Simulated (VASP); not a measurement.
# TiN (Fm-3m) in VASP: further runs

TiN is run at these levels: r2SCAN+D3(BJ); tasks: single point.

Program: VASP 6.6.1. These are calculated values, not measurements. Logs are shortened: lines on timing, memory, paths and dates and some standing lists are left out, and cuts for length are marked.

## 1. The cell of the first run

The structure is cubic, space group Fm-3m (No. 225). The conventional cell has a = 4.204 Å, b = 4.204 Å, c = 4.204 Å, α = 90.00°, β = 90.00°, γ = 90.00°. Ti (site symmetry m-3m) has 6 N at 2.10 Å within 2.8 Å. Within 2.8 Å of N (site symmetry m-3m) lie 6 Ti at 2.10 Å.

## 2. Single point, r2SCAN+D3(BJ)

The input, POSCAR:

```
TiN
1.0
    2.9728253883      0.0000000000      0.0000000000
    1.4864126941      2.5745423073      0.0000000000
    1.4864126941      0.8581807691      2.4273017652
Ti N
1 1
Direct
    0.0000000000      0.0000000000      0.0000000000
    0.5000000000      0.5000000000      0.5000000000
```

The input, INCAR.step1:

```
SYSTEM = TiN
ALGO     = Normal         ! electronic algorithm
EDIFF    = 1E-5           ! SCF threshold, eV
ENCUT    = 660            ! plane-wave cutoff, eV
GGA      = PE             ! functional
GGA_COMPAT= .False.      
ISMEAR   = 1              ! smearing method
LASPH    = .True.         ! aspherical terms in the spheres
LCHARG   = .False.        ! write CHGCAR
LREAL    = .False.        ! projectors in reciprocal space
LWAVE    = .True.         ! write WAVECAR
NBANDS   = 16             ! bands
NELM     = 120            ! most SCF steps
PREC     = Accurate       ! precision mode
SIGMA    = 0.1            ! smearing width, eV
```

The input, INCAR.step2:

```
SYSTEM = TiN
ALGO     = Normal         ! electronic algorithm
EDIFF    = 1E-6           ! SCF threshold, eV
ENCUT    = 660            ! plane-wave cutoff, eV
GGA_COMPAT= .False.      
ISIF     = 2              ! what is computed and relaxed
ISMEAR   = 1              ! smearing method
ISTART   = 1            
IVDW     = 12             ! dispersion correction
LASPH    = .True.         ! aspherical terms in the spheres
LCHARG   = .False.        ! write CHGCAR
LMIXTAU  = .True.       
LREAL    = .False.        ! projectors in reciprocal space
LWAVE    = .False.        ! write WAVECAR
METAGGA  = R2SCAN         ! meta-GGA
NBANDS   = 16             ! bands
NELM     = 120            ! most SCF steps
PREC     = Accurate       ! precision mode
SIGMA    = 0.1            ! smearing width, eV
VDW_A1   = 0.49484001   
VDW_A2   = 5.73083694   
VDW_S6   = 1.0          
VDW_S8   = 0.78981345
```

The input, KPOINTS:

```
k-points
0
Gamma
  12 12 12
  0 0 0
```

Potentials or basis: VASP PAW PBE potentials, release 64 (Ti_sv, N).

The run is started by

```bash
$ cat potpaw_PBE.64/Ti_sv/POTCAR potpaw_PBE.64/N/POTCAR > POTCAR
$ cp INCAR.step1 INCAR
$ mpirun -np 1 vasp_std > vasp.out
$ cp INCAR.step2 INCAR
$ mpirun -np 1 vasp_std > vasp.out
```

OUTCAR:

```text
SYSTEM = TiN
   EDIFF = 1E-6
   ENCUT = 660
   ISIF = 2
   ISMEAR = 1
   ISTART = 1
   IVDW = 12
   LASPH = .True.
   LREAL = .False.
   METAGGA = R2SCAN
   NELM = 120
   PREC = Accurate
 IVDW          = 12

 ion  position               nearest neighbor table
   1  0.000  0.000  0.000-   2 2.10   2 2.10   2 2.10   2 2.10   2 2.10   2 2.10
   2  0.500  0.500  0.500-   1 2.10   1 2.10   1 2.10   1 2.10   1 2.10   1 2.10

  LATTYP: Found a face centered cubic cell.
 ALAT       =     4.2042099827

  Lattice vectors:

 A1 = (   2.9728253883,   0.0000000000,   0.0000000000)
 A2 = (   1.4864126941,   2.5745423073,   0.0000000000)
 A3 = (   1.4864126941,   0.8581807691,   2.4273017652)

Analysis of symmetry for initial positions (statically):
=====================================================================
 Subroutine PRICEL returns:
 Original cell was already a primitive cell.

 Routine SETGRP: Setting up the symmetry group for a
 face centered cubic supercell.

 Subroutine GETGRP returns: Found 48 space group operations
 (whereof 48 operations were pure point group operations)
 out of a pool of 48 trial point group operations.

The static configuration has the point symmetry O_h .

Analysis of symmetry for dynamics (positions and initial velocities):
=====================================================================
 Subroutine PRICEL returns:
 Original cell was already a primitive cell.

 Routine SETGRP: Setting up the symmetry group for a
 face centered cubic supercell.

 Subroutine GETGRP returns: Found 48 space group operations
 (whereof 48 operations were pure point group operations)
 out of a pool of 48 trial point group operations.

The dynamic configuration has the point symmetry O_h .

 Subroutine INISYM returns: Found 48 space group operations
 (whereof 48 operations are pure point group operations),
 and found     1 'primitive' translations

----------------------------------------------------------------------------------------

                                     Primitive cell

  volume of cell :      18.5778

  direct lattice vectors                    reciprocal lattice vectors
     2.972825388  0.000000000  0.000000000     0.336380335 -0.194209277 -0.137326697
     1.486412694  2.574542307  0.000000000     0.000000000  0.388418554 -0.137326697
     1.486412694  0.858180769  2.427301765     0.000000000  0.000000000  0.411980090

  length of vectors
     2.972825388  2.972825388  2.972825388     0.411980090  0.411980090  0.411980090

  position of ions in fractional coordinates (direct lattice)
     0.000000000  0.000000000  0.000000000
     0.500000000  0.500000000  0.500000000

  ion indices of the primitive-cell ions
[... 80 lines left out ...]
   NFREE  =      0    steps in history (QN), initial steepest desc. (CG)
   ISIF   =      2    stress and relaxation
   ISYM   =      2    0-nonsym 1-usesym 2-fastsym
   POTIM  = 0.5000    time-step for ionic-motion
   TEBEG  =    0.0;   TEEND  =   0.0 temperature during run
   PSTRESS=    0.0 pullay stress
   NELECT =      17.0000    total number of electrons
   NUPDOWN=      -1.0000    fix difference up-down
   EMIN   =  10.00;   EMAX   =-10.00  energy-range for DOS
   EFERMI =   0.00;   METHOD = LEGACY
   ISMEAR =     1;   SIGMA  =   0.10  broadening in eV -4-tet -1-fermi 0-gaus
   EFERMI_NEDOS =   21; number of points for ismear=-14 and -15
   IALGO  =     38    algorithm
   IMIX   =      4    mixing-type and parameters
     AMIX     =   0.40;   BMIX     =  1.00
     AMIX_MAG =   1.60;   BMIX_MAG =  1.00
  volume/ion in A,a.u.               =       9.29        62.68
  Fermi-wavevector in a.u.,A,eV,Ry     =   1.589376  3.003486 34.369909  2.526117
  Thomas-Fermi vector in A             =   2.688235
   LORBIT       =      0    0 simple, 1 ext, 2 COOP (PROOUT), +10 PAW based schemes
   METAGGA = R2SCAN    functional components
   LHFCALC =     F    Hartree Fock is set to
   AEXX    =    0.0000 exact exchange contribution
   IVDW    =    12    specifies the selected vdW correction
   LEPSILON=     F    determine dielectric tensor
   LRPA    =     F    only Hartree local field effects (RPA)
 non-spin polarized calculation
 Methfessel and Paxton  Order N= 1 SIGMA  =   0.10
  energy-cutoff  :      660.00
  volume of cell :       18.58
 maximum number of plane-waves:       725
 NGX is ok and might be reduce to    28

 number of electron      17.0000000 magnetization

 Free energy of the ion-electron system (eV)
  ---------------------------------------------------
  ext. energy  EPLUGINS =         0.00000000
  ---------------------------------------------------
  free energy    TOTEN  =       -26.00436744 eV

  energy without entropy =      -26.00338349  energy(sigma->0) =      -26.00403946

 E-fermi :  11.9695     XC(G=0): -14.0429

 val. band max:       11.9622970296   @ k =   0.5000   0.2500   0.0833
 cond. band min:      11.9763909488   @ k =   0.1667   0.0000   0.0000
 fundamental gap:      0.0140939193
 Fermi energy:        11.9694882252

 k-point     1 :       0.0000    0.0000    0.0000
  band No.  band energies     occupation
      1     -48.3138      2.00000
      2     -23.2315      2.00000
      3     -23.2315      2.00000
      4     -23.2315      2.00000
      5      -6.4058      2.00000
      6       9.6005      2.00000
[... 433 lines left out ...]
      3     -23.4153      2.00000
      4     -23.3151      2.00000
      5      -4.0842      2.00000
      6       3.9565      2.00000
[... 8 lines left out ...]
     15      25.9187      0.00000
     16      27.0977      0.00000

 [... further k-points ...]

------------------------ aborting loop because EDIFF is reached ----------------------------------------

 Edisp (eV)   -0.45531

 E8    (eV) :    -0.1513

  FORCE on cell =-STRESS in cart. coord.  units (eV):
  Direction    XX          YY          ZZ          XY          YZ          ZX
  --------------------------------------------------------------------------------------
  -------------------------------------------------------------------------------------
  Total       0.45570     0.45570     0.45570    -0.00000    -0.00000    -0.00000
  in kB      39.30064    39.30064    39.30064    -0.00000    -0.00000    -0.00000
  external pressure =       39.30 kB  Pullay stress =        0.00 kB

 VOLUME and BASIS-vectors are now :
 -----------------------------------------------------------------------------
  energy-cutoff  :      660.00
  volume of cell :       18.58
      direct lattice vectors                 reciprocal lattice vectors
     2.972825388  0.000000000  0.000000000     0.336380335 -0.194209277 -0.137326697
     1.486412694  2.574542307  0.000000000     0.000000000  0.388418554 -0.137326697
     1.486412694  0.858180769  2.427301765     0.000000000  0.000000000  0.411980090

 POSITION                                       TOTAL-FORCE (eV/Angst)
 -----------------------------------------------------------------------------------
      0.00000      0.00000      0.00000         0.000000     -0.000000      0.000000
      2.97283      1.71636      1.21365        -0.000000      0.000000      0.000000
 -----------------------------------------------------------------------------------
    total drift:                                0.000000      0.000000      0.000000

  FREE ENERGIE OF THE ION-ELECTRON SYSTEM (eV)
  ---------------------------------------------------
  free  energy   TOTEN  =       -26.4596766230 eV

  energy  without entropy=      -26.4586926766  energy(sigma->0) =      -26.45934864
```

Run time: 3.9 min. Hardware: 1 thread of Intel Xeon 8481C, shared host; peak memory 0.2 GiB.

What came out:

| Quantity | Value |
| --- | --- |
| Free energy | -26.4597 eV |
| Pressure | 3.9 GPa |
| Band gap on the k mesh | zero (an odd number of electrons rules out a gap without spin polarisation) |
| Dispersion energy per atom | -0.228 eV |

Caveat: three body term missing; the cell stands under pressure; the PAW data sets were made with another functional, which shifts forces and pressure a little; an odd number of electrons without spin polarisation forces a metal; a magnetic or distorted state may lie lower.

## 3. Single point, r2SCAN+D3(BJ)

This run uses another cell than the first one, of 9.23 Å³/atom.

The input, POSCAR:

```
TiN
1.0
    2.9668347488      0.0000000000      0.0000000000
    1.4834173744      2.5693542613      0.0000000000
    1.4834173744      0.8564514204      2.4224104286
Ti N
1 1
Direct
    0.0000000000      0.0000000000      0.0000000000
    0.5000000000      0.5000000000      0.5000000000
```

The input, INCAR.step1:

```
SYSTEM = TiN
ALGO = Normal
EDIFF = 1E-5
ENCUT = 660
GGA = PE
GGA_COMPAT = .FALSE.
ISMEAR = 1
LASPH = .TRUE.
LCHARG = .FALSE.
LREAL = .FALSE.
LWAVE = .TRUE.
NBANDS = 16
NELM = 120
PREC = Accurate
SIGMA = 0.1
```

The input, INCAR.step2:

```
SYSTEM = TiN
ALGO = Normal
EDIFF = 1E-6
ENCUT = 660
GGA_COMPAT = .FALSE.
ISIF = 2
ISMEAR = 1
ISTART = 1
IVDW = 12
LASPH = .TRUE.
LCHARG = .FALSE.
LMIXTAU = .TRUE.
LREAL = .FALSE.
LWAVE = .FALSE.
METAGGA = R2SCAN
NBANDS = 16
NELM = 120
PREC = Accurate
SIGMA = 0.1
VDW_A1 = 0.49484001
VDW_A2 = 5.73083694
VDW_S6 = 1.0
VDW_S8 = 0.78981345
```

The input, KPOINTS:

```
k-points
0
G
  12 12 12
  0 0 0
```

Potentials or basis: VASP PAW PBE potentials, release 64 (Ti_sv, N).

The run is started by

```bash
$ cat potpaw_PBE.64/Ti_sv/POTCAR potpaw_PBE.64/N/POTCAR > POTCAR
$ cp INCAR.step1 INCAR
$ mpirun -np 1 vasp_std > vasp.out
$ cp INCAR.step2 INCAR
$ mpirun -np 1 vasp_std > vasp.out
```

Run time: 2.5 min. Hardware: 1 thread of Intel Xeon 8481C, shared host; peak memory 0.2 GiB.

Results (log left out):

* Free energy: -26.4561 eV
* Pressure: 5.9 GPa
* Band gap on the k mesh: zero (an odd number of electrons rules out a gap without spin polarisation)
* Dispersion energy per atom: -0.229 eV

Levels at points of the mesh, in eV from the Fermi level:
```csv
k point,band 5,band 6,band 7,band 8,band 9,band 10,band 11,band 12,band 13,band 14
"(0.00, 0.00, 0.00)",-18.41,-2.38,-2.38,-2.38,-0.60,-0.60,-0.60,0.66,0.66,6.30
"(0.50, 0.00, 0.00)",-15.83,-8.67,-6.04,-6.04,1.87,1.87,2.61,6.24,6.24,6.66
"(0.50, 0.50, 0.00)",-17.05,-6.30,-3.62,-3.62,-3.19,1.79,2.61,2.61,3.99,11.67
```

Caveat: three body term missing; the cell stands under pressure; the PAW data sets were made with another functional, which shifts forces and pressure a little; an odd number of electrons without spin polarisation forces a metal; a magnetic or distorted state may lie lower.
